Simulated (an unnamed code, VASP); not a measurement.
## Two plane-wave programs on Ge2SbO3

```xyz
6
Lattice="4.7127 0.0000 0.0000 -2.3564 4.0814 0.0000 0.0000 0.0000 5.9010" Properties=species:S:1:pos:R:3 pbc="T T T"
Ge    0.0000    2.7209    2.9505
Ge    2.3564    1.3605    2.9505
Sb    0.0000    0.0000    2.9505
O     2.3564    0.0000    2.9505
O    -1.1782    2.0407    2.9505
O     1.1782    2.0407    2.9505
```

Alike in both runs: task relaxation of cell and atoms; functional PBE; k mesh 6 × 6 × 4; occupations gaussian, width 0.1 eV; no spin polarisation.

```csv
,VASP,unnamed code
version,VASP 6.6.1,unnamed code
potentials or method,"VASP PAW PBE potentials, release 64 (Ge_d, Sb, O)","scalar-relativistic, plane waves, PAW"
plane-wave cutoff (eV),600,420
valence electrons in the cell,51,61
```

VASP gave:

| Property | Result |
| --- | --- |
| gap on the k mesh at the Fermi level, each at its own relaxed structure (eV) | none |
| relaxed volume (Å³/atom) | 16.63 |
| relaxed length of the cell vector where the two differ most in proportion (Å) | 6.341 |

Task: Estimate the unnamed code's values.

Result: gap on the k mesh at the Fermi level, each at its own relaxed structure (eV): none; relaxed volume (Å³/atom): 17.34; relaxed length of the cell vector where the two differ most in proportion (Å): 6.455.

A gap of «none» marks a metal or a gap that the smearing closes. VASP's potentials hold 51 valence electrons a cell and the unnamed code's 61, so a difference there can come from the potentials and not from the codes.

Neither program's run includes spin-orbit coupling.

How long it took:

|  | VASP | unnamed code |
| --- | --- | --- |
| wall time | not given | 139 s |
| run on | 1 core | 1 thread |
| processor | virtual AMD Turin | Intel Xeon 6975P-C (Granite Rapids) |
| launch command | `mpirun -np 1 vasp_std > vasp.out` | `dft run input.yaml --threads 1 --pin off --max-ram 2560MiB --backend cpu --events-out ev --progress --plain --runs-dir out` |

Each run was timed once on a shared host, so it is rough. The unnamed code's time covers its whole relaxation, of 27 steps. The unnamed code was a development build. These times show the scale of the cost.
